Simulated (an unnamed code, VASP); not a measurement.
**Al2Rh in VASP and in the unnamed code**

File INCAR:

```
SYSTEM = Al2Rh
ALGO = Fast
EDIFF = 1E-7
EDIFFG = -0.04
ENCUT = 600
GGA = PE
IBRION = 2
ISIF = 3
ISMEAR = 0
LASPH = .True.
LCHARG = .False.
LREAL = .False.
LWAVE = .False.
NELM = 60
NSW = 90
PREC = Accurate
SIGMA = 0.1
```

File KPOINTS:

```
k-points
0
Gamma
  4 4 6
  0 0 0
```

The input POSCAR:

```
Al2Rh
1.0
    4.7966999600      0.0000000000      0.0000000000
    0.0000000000      4.7966999600      0.0000000000
    0.0000000000      0.0000000000      3.1653034600
Al Rh
4 2
Direct
    0.3030000000      0.3030000000      0.0000000000
    0.1970000000      0.8030000000      0.5000000000
    0.6970000000      0.6970000000      0.0000000000
    0.8030000000      0.1970000000      0.5000000000
    0.0000000000      0.0000000000      0.0000000000
    0.5000000000      0.5000000000      0.5000000000
```

Input for the unnamed code:

```yaml
crystal:
  lattice:
    - [4.79669996, 0.0, 0.0]
    - [0.0, 4.79669996, 0.0]
    - [0.0, 0.0, 3.16530346]
  atoms:
    - { symbol: Al, position: [0.303, 0.303, 0.0] }
    - { symbol: Al, position: [0.197, 0.803, 0.5] }
    - { symbol: Al, position: [0.697, 0.697, 0.0] }
    - { symbol: Al, position: [0.803, 0.197, 0.5] }
    - { symbol: Rh, position: [0.0, 0.0, 0.0] }
    - { symbol: Rh, position: [0.5, 0.5, 0.5] }
basis:
  ecutwfc: 420
kpoints:
  mp_grid: { grid: [4, 4, 6] }
hamiltonian:
  xc: pbe
scf:
  occupations: { method: gaussian, width: 0.1 }
  lower_state_search: "off"
output:
  forces: true
  stress: true
  eigenvalues: true
relax:
  adjacent_minimum: "off"
  f_tol: 0.04
  max_steps: 70
  cell: { stress_tol: 0.4 }
```

Change from the starting cell: species swapped into the MgF2 type (P4_2/mnm, No. 136).

Alike in both runs: task relaxation of cell and atoms; functional PBE; k mesh 4 × 4 × 6; occupations gaussian, width 0.1 eV; no spin polarisation.

|  | VASP | unnamed code |
| --- | --- | --- |
| version | VASP 6.6.1 | unnamed code |
| potentials or method | VASP PAW PBE potentials, release 64 (Al, Rh_pv), cutoff 600 eV | scalar-relativistic, plane waves, PAW |
| valence electrons in the cell | 42 | 46 |

|  | VASP | unnamed code | unnamed code less VASP |
| --- | --- | --- | --- |
| gap on the k mesh at the Fermi level, each at its own relaxed structure (eV) | none | none | - |
| relaxed volume (Å³/atom) | 18.89 | 18.95 | +0.058 |
| relaxed length of the cell vector where the two differ most in proportion (Å) | 6.254 | 6.271 | +0.0174 |

A gap of «none» marks a metal or a gap that the smearing closes. VASP's potentials hold 42 valence electrons a cell and the unnamed code's 46, so a difference there can come from the potentials and not from the codes.

Noted on VASP's run: the volume moved by over 15 %.

How long it took:

- unnamed code: 94 s of wall time on 1 thread of an Arm Neoverse V1, started by `dft run input.yaml --threads 1 --pin off --max-ram 2560MiB --backend cpu --events-out ev --progress --plain --runs-dir out`.

Each run was timed once on a shared host, so it is rough. The unnamed code's time covers its whole relaxation, of 20 steps. The unnamed code was a development build.
